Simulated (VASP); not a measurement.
A run of VASP 6.6.1 is set up as follows.

File POSCAR:

```
Fe
1.0
   -1.2324727939      1.2324727939      3.6107022369
    1.2324727939     -1.2324727939      3.6107022369
    1.2324727939      1.2324727939     -3.6107022369
Fe
2
Direct
    0.8513469090      0.8513469090      0.0000000000
    0.1486530910      0.1486530910      0.0000000000
```

File INCAR.step1:

```
PREC     = Accurate       # precision mode
ENCUT    = 600            # plane-wave cutoff, eV
ISMEAR   = 0              # smearing method
SIGMA    = 0.1            # smearing width, eV
LREAL    = False          # projectors in reciprocal space
LASPH    = True           # aspherical terms in the spheres
NELM     = 100            # most SCF steps
GGA      = PE             # functional
ALGO     = Normal         # electronic algorithm
EDIFF    = 1E-4           # SCF threshold, eV
LWAVE    = True           # write WAVECAR
LCHARG   = False          # write CHGCAR
```

INCAR.step2

```
PREC     = Accurate       # precision mode
ENCUT    = 600            # plane-wave cutoff, eV
EDIFF    = 1E-6           # SCF threshold, eV
ISMEAR   = 0              # smearing method
SIGMA    = 0.1            # smearing width, eV
LREAL    = False          # projectors in reciprocal space
LASPH    = True           # aspherical terms in the spheres
NELM     = 100            # most SCF steps
ALGO     = Normal         # electronic algorithm
ISIF     = 3              # what is computed and relaxed
LWAVE    = False          # write WAVECAR
LCHARG   = False          # write CHGCAR
METAGGA  = R2SCAN         # meta-GGA
LMIXTAU  = True         
IBRION   = 2              # ionic algorithm
NSW      = 90             # ionic steps
EDIFFG   = -0.04          # ionic threshold
ISTART   = 1
```

KPOINTS

```
regular mesh
0
Gamma
  10 10 10
```

Potentials or basis: VASP PAW PBE potentials, release 64 (Fe).

Run with:

```bash
$ cat potpaw_PBE.64/Fe/POTCAR > POTCAR
$ cp INCAR.step1 INCAR
$ mpirun -np 1 vasp_std > vasp.out
$ cp INCAR.step2 INCAR
$ mpirun -np 1 vasp_std > vasp.out
```

Task: Estimate the band gap on the k mesh.

Result: Zero (band 8 reaches 7.19 eV, above the bottom of band 9 at 5.12 eV).

Task: What does it give for the relaxed volume?

Result: 10.97 Å³/atom.

Forces on the atoms (eV/Å):
```
Fe   0.000  0.000 -0.035
Fe   0.000  0.000  0.035
```

Caveat: the k points lie up to 0.36 Å⁻¹ apart in the final cell; the PAW data sets were made with another functional, which shifts forces and pressure a little; the run has no spin polarisation. Spin polarisation is off, so any magnetic state and its effect on volume and gap are missing.

The r2SCAN cell relaxation behind this (2 atoms in its input) took 2.4 min of wall time on one MPI rank of Intel Xeon Platinum 8375C (Ice Lake). The host was shared, so the time is rough.
